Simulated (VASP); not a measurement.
# La (P6_3/mmc) in VASP: a series of runs

The runs below take La through single point, with LDA.

Program: VASP 6.6.1. These are calculated values, not measurements. Logs are shortened: lines on timing, memory, paths and dates and some standing lists are left out, and cuts for length are marked.

## Step 1: The cell of the first run

Symmetry: P6_3/mmc, No. 194, hexagonal system. Conventional cell: a = 3.600 Å, b = 3.600 Å, c = 11.552 Å, α = 90.00°, β = 90.00°, γ = 120.00°. Within 4.7 Å of La (site symmetry -3m) lie 12 La at 3.56 to 3.60 Å. La (site symmetry -6m2) has 12 La at 3.56 to 3.60 Å within 4.7 Å.

## Step 2: Single point, LDA

Contents of INCAR:

```
SYSTEM = La
PREC = Accurate ; ENCUT = 520
EDIFF = 1E-6 ; ISMEAR = 1
SIGMA = 0.03 ; LREAL = .FALSE.
LASPH = .TRUE. ; NELM = 100
ALGO = Normal ; ISIF = 2
LWAVE = .FALSE. ; LCHARG = .FALSE.
GGA = CA ; NBANDS = 30
```

Contents of KPOINTS:

```
Automatic mesh
0
G
  10 10 3
  0 0 0
```

Contents of POSCAR:

```
La
1.0
    3.5996230182      0.0000000000      0.0000000000
   -1.7998115091      3.1173649778      0.0000000000
    0.0000000000      0.0000000000     11.5524372057
La
4
Direct
    0.0000000000      1.0000000000      0.0000000000
    1.0000000000      1.0000000000      0.5000000000
    0.3333333333      0.6666666667      0.7500000000
    0.6666666667      0.3333333333      0.2500000000
```

Potentials or basis: VASP PAW LDA potentials, release 64 (La).

Started as:

```console
$ cat potpaw_LDA.64/La/POTCAR > POTCAR
$ mpirun -np 1 vasp_std > vasp.out
```

OUTCAR:

```text
SYSTEM = La
   PREC = Accurate
   ENCUT = 520
   EDIFF = 1E-6
   ISMEAR = 1
   LREAL = .FALSE.
   LASPH = .TRUE.
   NELM = 100
   ISIF = 2
   GGA = CA

 ion  position               nearest neighbor table
   1  0.000  0.000  0.000-   3 3.56   4 3.56   3 3.56   4 3.56   4 3.56   3 3.56
   2  0.000  0.000  0.500-   3 3.56   4 3.56   3 3.56   4 3.56   4 3.56   3 3.56
   3  0.333  0.667  0.750-   1 3.56   2 3.56   1 3.56   2 3.56   1 3.56   2 3.56
   4  0.667  0.333  0.250-   1 3.56   2 3.56   1 3.56   2 3.56   1 3.56   2 3.56

  LATTYP: Found a hexagonal cell.
 ALAT       =     3.5996230182
 C/A-ratio  =     3.2093464086

  Lattice vectors:

 A1 = (   3.5996230182,   0.0000000000,   0.0000000000)
 A2 = (  -1.7998115091,   3.1173649778,   0.0000000000)
 A3 = (   0.0000000000,   0.0000000000,  11.5524372057)

Analysis of symmetry for initial positions (statically):
=====================================================================
 Subroutine PRICEL returns:
 Original cell was already a primitive cell.

 Routine SETGRP: Setting up the symmetry group for a
 hexagonal supercell.

 Subroutine GETGRP returns: Found 24 space group operations
 (whereof 12 operations were pure point group operations)
 out of a pool of 24 trial point group operations.

The static configuration has the point symmetry D_3d.
 The point group associated with its full space group is D_6h.

Analysis of symmetry for dynamics (positions and initial velocities):
=====================================================================
 Subroutine PRICEL returns:
 Original cell was already a primitive cell.

 Routine SETGRP: Setting up the symmetry group for a
 hexagonal supercell.

 Subroutine GETGRP returns: Found 24 space group operations
 (whereof 12 operations were pure point group operations)
 out of a pool of 24 trial point group operations.

The dynamic configuration has the point symmetry D_3d.
 The point group associated with its full space group is D_6h.

 Subroutine INISYM returns: Found 24 space group operations
 (whereof 12 operations are pure point group operations),
 and found     1 'primitive' translations

----------------------------------------------------------------------------------------

                                     Primitive cell

  volume of cell :     129.6338

  direct lattice vectors                    reciprocal lattice vectors
     3.599623018  0.000000000  0.000000000     0.277806869  0.160391871  0.000000000
    -1.799811509  3.117364978  0.000000000     0.000000000  0.320783741  0.000000000
     0.000000000  0.000000000 11.552437206     0.000000000  0.000000000  0.086561821

  length of vectors
     3.599623018  3.599623018 11.552437206     0.320783741  0.320783741  0.086561821

  position of ions in fractional coordinates (direct lattice)
     0.000000000  0.000000000  0.000000000
     0.000000000  0.000000000  0.500000000
     0.333333333  0.666666667  0.750000000
     0.666666667  0.333333333  0.250000000

  ion indices of the primitive-cell ions
   primitive index   ion index
                 1           1
                 2           2
                 3           3
                 4           4

----------------------------------------------------------------------------------------

 KPOINTS: Automatic mesh

Automatic generation of k-mesh.
 Grid dimensions read from file:
 generate k-points for:   10   10    3

 Generating k-lattice:

  Cartesian coordinates                     Fractional coordinates (reciprocal lattice)
     0.027780687  0.016039187  0.000000000     0.100000000  0.000000000  0.000000000
     0.000000000  0.032078374  0.000000000     0.000000000  0.100000000  0.000000000
     0.000000000  0.000000000  0.028853940     0.000000000  0.000000000  0.333333333

  Length of vectors
     0.032078374  0.032078374  0.028853940

  Shift w.r.t. Gamma in fractional coordinates (k-lattice)
     0.000000000  0.000000000  0.000000000

 Subroutine IBZKPT returns following result:
 ===========================================

 Found     28 irreducible k-points:

 Following reciprocal coordinates:
            Coordinates               Weight
  0.000000  0.000000  0.000000      1.000000
  0.100000  0.000000  0.000000      6.000000
  0.200000  0.000000  0.000000      6.000000
  0.300000  0.000000  0.000000      6.000000
  0.400000  0.000000  0.000000      6.000000
  0.500000  0.000000  0.000000      3.000000
[... 16 lines left out ...]
  0.300000  0.100000  0.333333     24.000000
  0.400000  0.100000  0.333333     24.000000
 [... further k-points ...]
   k-points           NKPTS =     28   k-points in BZ     NKDIM =     28   number of bands    NBANDS=     30
   number of dos      NEDOS =    301   number of ions     NIONS =      4
   total plane-waves  NPLWV =  70560
   dimension x,y,z NGX =    28 NGY =   28 NGZ =   90
   dimension x,y,z NGXF=    56 NGYF=   56 NGZF=  180
   ions per type =               4
   NGX,Y,Z   is equivalent  to a cutoff of  12.93, 12.93, 12.95 a.u.
   NGXF,Y,Z  is equivalent  to a cutoff of  25.86, 25.86, 25.90 a.u.
 SYSTEM =  La
   PREC   = accura    normal or accurate (medium, high low for compatibility)
   ISTART =      0    job   : 0-new  1-cont  2-samecut
   ICHARG =      2    charge: 1-file 2-atom 10-const
   ISPIN  =      1    spin polarized calculation?
   LNONCOLLINEAR =      F non collinear calculations
   LSORBIT =      F    spin-orbit coupling
   LASPH  =      T    aspherical Exc in radial PAW
   ENCUT  =  520.0 eV  38.22 Ry    6.18 a.u.   6.69  6.69 21.48*2*pi/ulx,y,z
   NELM   =    100;   NELMIN=  2; NELMDL= -5     # of ELM steps
   EDIFF  = 0.1E-05   stopping-criterion for ELM
   LREAL  =      F    real-space projection
   EDIFFG = 0.1E-04   stopping-criterion for IOM
   NSW    =      0    number of steps for IOM
   IBRION =     -1    ionic relax: 0-MD 1-quasi-New 2-CG
   NFREE  =      0    steps in history (QN), initial steepest desc. (CG)
   ISIF   =      2    stress and relaxation
   ISYM   =      2    0-nonsym 1-usesym 2-fastsym
   POTIM  = 0.5000    time-step for ionic-motion
   TEBEG  =    0.0;   TEEND  =   0.0 temperature during run
   PSTRESS=    0.0 pullay stress
   NELECT =      44.0000    total number of electrons
   NUPDOWN=      -1.0000    fix difference up-down
   EMIN   =  10.00;   EMAX   =-10.00  energy-range for DOS
   EFERMI =   0.00;   METHOD = LEGACY
   ISMEAR =     1;   SIGMA  =   0.03  broadening in eV -4-tet -1-fermi 0-gaus
   EFERMI_NEDOS =   21; number of points for ismear=-14 and -15
   IALGO  =     38    algorithm
   IMIX   =      4    mixing-type and parameters
     AMIX     =   0.40;   BMIX     =  1.00
     AMIX_MAG =   1.60;   BMIX_MAG =  1.00
  volume/ion in A,a.u.               =      32.41       218.70
  Fermi-wavevector in a.u.,A,eV,Ry     =   1.141965  2.158002 17.743154  1.304085
  Thomas-Fermi vector in A             =   2.278664
   LORBIT       =      0    0 simple, 1 ext, 2 COOP (PROOUT), +10 PAW based schemes
   GGA     = CA    functional components
   LHFCALC =     F    Hartree Fock is set to
   AEXX    =    0.0000 exact exchange contribution
   IVDW    =     0    specifies the selected vdW correction
   LEPSILON=     F    determine dielectric tensor
   LRPA    =     F    only Hartree local field effects (RPA)
 non-spin polarized calculation
 Methfessel and Paxton  Order N= 1 SIGMA  =   0.03
  energy-cutoff  :      520.00
  volume of cell :      129.63
 maximum number of plane-waves:      3523
 NGX is ok and might be reduce to    28

 number of electron      44.0000002 magnetization

 Free energy of the ion-electron system (eV)
  ---------------------------------------------------
  ext. energy  EPLUGINS =         0.00000000
  ---------------------------------------------------
  free energy    TOTEN  =       -22.30595893 eV

  energy without entropy =      -22.30627192  energy(sigma->0) =      -22.30606326

 E-fermi :   9.1140     XC(G=0): -10.3299

 val. band max:        9.1071546768   @ k =   0.3000   0.2000   0.0000
 cond. band min:       9.1149313565   @ k =   0.2000   0.2000   0.3333
 fundamental gap:      0.0077766797
 Fermi energy:         9.1139557198

 k-point     1 :       0.0000    0.0000    0.0000
  band No.  band energies     occupation
      1     -23.5822      2.00000
      2     -23.4193      2.00000
      3     -23.3962      2.00000
      4     -23.2233      2.00000
      5      -8.3099      2.00000
      6      -7.3450      2.00000
[... 22 lines left out ...]
     29      10.5406      0.00000
     30      10.6265      0.00000

 k-point     2 :       0.1000    0.0000    0.0000
  band No.  band energies     occupation
      1     -23.5556      2.00000
      2     -23.3994      2.00000
      3     -23.3764      2.00000
      4     -23.2111      2.00000
      5      -8.2505      2.00000
      6      -7.3663      2.00000
[... 22 lines left out ...]
     29      10.6863      0.00000
     30      10.7084      0.00000

 k-point     3 :       0.2000    0.0000    0.0000
  band No.  band energies     occupation
      1     -23.4833      2.00000
      2     -23.3469      2.00000
      3     -23.3240      2.00000
      4     -23.1809      2.00000
      5      -8.0836      2.00000
      6      -7.4963      2.00000
[... 22 lines left out ...]
     29      10.6107      0.00000
     30      10.7233      0.00000

 k-point     4 :       0.3000    0.0000    0.0000
  band No.  band energies     occupation
      1     -23.3859      2.00000
      2     -23.2806      2.00000
      3     -23.2580      2.00000
      4     -23.1490      2.00000
      5      -7.9019      2.00000
      6      -7.8092      2.00000
[... 616 lines left out ...]
     29      10.5942      0.00000
     30      10.7706      0.00000

 k-point    23 :       0.3000    0.1000    0.3333
  band No.  band energies     occupation
      1     -23.3132      2.00000
      2     -23.2798      2.00000
      3     -23.1832      2.00000
      4     -23.1489      2.00000
      5      -7.9695      2.00000
      6      -7.8655      2.00000
[... 22 lines left out ...]
     29      10.6157      0.00000
     30      10.6576      0.00000

 k-point    24 :       0.4000    0.1000    0.3333
  band No.  band energies     occupation
      1     -23.2465      2.00000
      2     -23.2256      2.00000
      3     -23.1619      2.00000
      4     -23.1406      2.00000
      5      -8.1225      2.00000
      6      -8.0863      2.00000
[... 22 lines left out ...]
     29      10.8562      0.00000
     30      10.9002      0.00000

 [... further k-points ...]

------------------------ aborting loop because EDIFF is reached ----------------------------------------

  FORCE on cell =-STRESS in cart. coord.  units (eV):
  Direction    XX          YY          ZZ          XY          YZ          ZX
  --------------------------------------------------------------------------------------
  -------------------------------------------------------------------------------------
  Total       -0.1267013     -0.1267013     -0.1767529      0.0000000      0.0000000     -0.0000000
  in kB       -1.5659338     -1.5659338     -2.1845345      0.0000000      0.0000000     -0.0000000
  external PRESSURE =      -1.7721340 kB  Pullay stress =       0.0000000 kB

 VOLUME and BASIS-vectors are now :
 -----------------------------------------------------------------------------
  energy-cutoff  :      520.00
  volume of cell :      129.63
      direct lattice vectors                 reciprocal lattice vectors
     3.599623018  0.000000000  0.000000000     0.277806869  0.160391871  0.000000000
    -1.799811509  3.117364978  0.000000000     0.000000000  0.320783741  0.000000000
     0.000000000  0.000000000 11.552437206     0.000000000  0.000000000  0.086561821

 POSITION                                       TOTAL-FORCE (eV/Angst)
 -----------------------------------------------------------------------------------
      0.00000      0.00000      0.00000         0.000000      0.000000      0.000000
      0.00000      0.00000      5.77622         0.000000      0.000000      0.000000
     -0.00000      2.07824      8.66433        -0.000000      0.000000     -0.000000
      1.79981      1.03912      2.88811         0.000000     -0.000000      0.000000
 -----------------------------------------------------------------------------------
    total drift:                               -0.000000      0.000000      0.000000

  FREE ENERGIE OF THE ION-ELECTRON SYSTEM (eV)
  ---------------------------------------------------
  free  energy   TOTEN  =       -22.3059589272 eV

  energy  without entropy=      -22.3062719194  energy(sigma->0) =      -22.30606326
```

Run time: 3.5 min. Hardware: 1 thread of Intel Xeon 8259CL, shared host; peak memory 0.26 GiB.

Results:

- Free energy: -22.3060 eV
- Pressure: -0.2 GPa
- Band gap on the k mesh: zero (bands 22 and 23 overlap by 1.10 eV)

Levels at points of the mesh, in eV from the Fermi level:
| k point | band 20 | band 21 | band 22 | band 23 | band 24 | band 25 |
| --- | --- | --- | --- | --- | --- | --- |
| (0.00, 0.00, 0.00) | -1.76 | 0.55 | 0.73 | 1.17 | 1.20 | 1.21 |
| (0.50, 0.00, 0.00) | -1.30 | -0.91 | -0.33 | -0.26 | 0.43 | 1.08 |

Caveat: spin-orbit coupling is left out, which moves the levels of the heavy elements.

## Step 3: Single point, LDA

Contents of INCAR:

```
SYSTEM = La
PREC = Accurate
ENCUT = 520
EDIFF = 1E-6
ISMEAR = 1
SIGMA = 0.1
LREAL = .FALSE.
LASPH = .TRUE.
NELM = 100
ALGO = Normal
ISIF = 2
LWAVE = .FALSE.
LCHARG = .TRUE.
GGA = CA
LELF = .TRUE.
LVHAR = .TRUE.
NBANDS = 30
```

Contents of KPOINTS:

```
regular mesh
0
G
  10 10 3
  0 0 0
```

POSCAR is that of step 2.

Potentials or basis: VASP PAW LDA potentials, release 64 (La).

Started as:

```console
$ cat potpaw_LDA.64/La/POTCAR > POTCAR
$ mpirun -np 1 vasp_std > vasp.out
```

It took 3.2 min on 1 thread of Intel Xeon 8259CL, shared host; peak memory 0.26 GiB.

It converged, with:

```yaml
Free_energy: -22.3078 eV
Pressure: -0.2 GPa
Band_gap_on_the_k_mesh: zero (bands 22 and 23 overlap by 1.10 eV)
```

Stress tensor (GPa, compression positive):
```
-0.09  0.00  0.00
 0.00 -0.09  0.00
 0.00  0.00 -0.44
```

Levels at points of the mesh, in eV from the Fermi level:
```
           k point  band 18  band 19  band 20  band 21  band 22  band 23  band 24  band 25  band 26  band 27
(0.00, 0.00, 0.00)    -1.99    -1.77    -1.76     0.55     0.73     1.17     1.20     1.21     1.23     1.29
(0.50, 0.00, 0.00)    -2.16    -1.88    -1.30    -0.90    -0.33    -0.26     0.43     1.08     1.13     1.39
```

Caveat: spin-orbit coupling is left out, which moves the levels of the heavy elements.

## Step 4: Single point, LDA

Contents of INCAR:

```
SYSTEM = La
ALGO = Normal ; EDIFF = 1E-6
ENCUT = 520 ; GGA = CA
ISIF = 2 ; ISMEAR = 1
LASPH = .True. ; LCHARG = .False.
LREAL = .False. ; LWAVE = .False.
NBANDS = 30 ; NELM = 60
PREC = Accurate ; SIGMA = 0.2
```

Contents of KPOINTS:

```
k-points
0
Gamma
  10 10 3
  0 0 0
```

POSCAR is that of step 3.

Started as:

```console
$ cat potpaw_LDA.64/La/POTCAR > POTCAR
$ mpirun -np 1 vasp_std > vasp.out
```

Run time: 3.1 min. Hardware: 1 thread of Intel Xeon 8259CL, shared host; peak memory 0.26 GiB.

Results (log left out):

| Quantity | Value |
| --- | --- |
| Free energy | -22.3120 eV |
| Pressure | -0.2 GPa |
| Band gap on the k mesh | zero (bands 22 and 23 overlap by 1.11 eV) |

Stress tensor (GPa, compression positive):
```
-0.12  0.00  0.00
 0.00 -0.12  0.00
 0.00  0.00 -0.38
```

Levels at points of the mesh, in eV from the Fermi level:
| k point | band 19 | band 20 | band 21 | band 22 | band 23 | band 24 | band 25 | band 26 |
| --- | --- | --- | --- | --- | --- | --- | --- | --- |
| (0.00, 0.00, 0.00) | -1.74 | -1.74 | 0.57 | 0.75 | 1.19 | 1.22 | 1.23 | 1.25 |
| (0.50, 0.00, 0.00) | -1.86 | -1.28 | -0.88 | -0.31 | -0.24 | 0.45 | 1.10 | 1.15 |

Caveat: spin-orbit coupling is left out, which moves the levels of the heavy elements.

## Step 5: Single point, LDA

Contents of INCAR:

```
SYSTEM = La
PREC = Accurate ; ENCUT = 520
EDIFF = 1E-6 ; ISMEAR = 1
SIGMA = 0.3 ; LREAL = .FALSE.
LASPH = .TRUE. ; NELM = 60
ALGO = Normal ; ISIF = 2
LWAVE = .FALSE. ; LCHARG = .FALSE.
GGA = CA ; NBANDS = 30
```

Contents of KPOINTS:

```
regular mesh
0
G
  10 10 3
  0 0 0
```

POSCAR is that of step 4.

Started as:

```console
$ cat potpaw_LDA.64/La/POTCAR > POTCAR
$ mpirun -np 1 vasp_std > vasp.out
```

Wall time 3.1 min (1 thread of Intel Xeon 8259CL, shared host); peak memory 0.27 GiB.

Results (log left out):

| Property | Result |
| --- | --- |
| Free energy | -22.3163 eV |
| Pressure | -0.2 GPa |
| Band gap on the k mesh | zero (bands 22 and 23 overlap by 1.11 eV) |

Stress tensor (GPa, compression positive):
```
-0.14  0.00  0.00
 0.00 -0.14  0.00
 0.00  0.00 -0.27
```

Levels at points of the mesh, in eV from the Fermi level:
| k point | band 20 | band 21 | band 22 | band 23 | band 24 | band 25 |
| --- | --- | --- | --- | --- | --- | --- |
| (0.00, 0.00, 0.00) | -1.72 | 0.59 | 0.77 | 1.21 | 1.24 | 1.25 |
| (0.50, 0.00, 0.00) | -1.26 | -0.85 | -0.29 | -0.22 | 0.47 | 1.12 |

Caveat: spin-orbit coupling is left out, which moves the levels of the heavy elements.

## Step 6: The runs side by side

```tsv
smearing	gap on the mesh (eV)	pressure (GPa)
methfessel-paxton 0.03 eV	none	-0.2
methfessel-paxton 0.1 eV	none	-0.2
methfessel-paxton 0.2 eV	none	-0.2
methfessel-paxton 0.3 eV	none	-0.2
```

Alike in all rows: task single point; level LDA; potentials or basis VASP PAW LDA potentials, release 64 (La); no spin polarisation; cell as given; k mesh 10 × 10 × 3; cutoff (eV) 520.

Caveats: spin-orbit coupling is left out, which moves the levels of the heavy elements.

Absolute energies hang on the potentials; compare differences alone.

The gap in the log of VASP goes by the Fermi energy; the results here count the filled bands.